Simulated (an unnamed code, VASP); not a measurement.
Mo3N2 in VASP and in the unnamed code

```xyz
5
Lattice="4.0310 0.0000 0.0000 0.0000 4.0310 0.0000 0.0000 0.0000 4.0310" Properties=species:S:1:pos:R:3 pbc="T T T"
Mo    2.0155    0.0000    0.0000
Mo    0.0000    2.0155    0.0000
Mo    0.0000    0.0000    2.0155
N     2.0155    2.0155    2.0155
N     0.0000    0.0000    0.0000
```

Change from the starting cell: species swapped into the Tl2F3 type (Pm-3m, No. 221).

Alike in both runs: functional PBE; k mesh 10 × 10 × 10; occupations gaussian, width 0.1 eV; no spin polarisation.

The unnamed code relaxed the structure, and its values are those at the end. VASP's run is a single point on that final structure, the one shown.

|  | VASP | unnamed code |
| --- | --- | --- |
| version | VASP 6.6.1 | unnamed code |
| potentials or method | VASP PAW PBE potentials, release 64 (Mo_sv, N) | scalar-relativistic, plane waves, PAW |
| plane-wave cutoff (eV) | 520 | 420 |
| valence electrons in the cell | 52 | 52 |

```tsv
	VASP	unnamed code	unnamed code less VASP
gap on the k mesh at the Fermi level (eV)	none	none	-
pressure (GPa)	0.4	0.0	-0.41
```

A gap of «none» marks a metal or a gap that the smearing closes. The functional is the same, so the differences come from potentials, cutoffs and numerics.

Time and hardware:

|  | VASP | unnamed code |
| --- | --- | --- |
| wall time | not given | 26 s |
| run on | 1 core | 1 thread |
| processor | virtual AMD Turin | Arm Neoverse V2 |
| launch command | `mpirun -np 1 vasp_std > vasp.out` | `dft run input.yaml --threads 1 --pin off --max-ram 2560MiB --backend cpu --events-out ev --progress --plain --runs-dir out` |

Each run was timed once on a shared host, so it is rough. The unnamed code's time covers its whole relaxation, of 4 steps. The unnamed code was a development build.
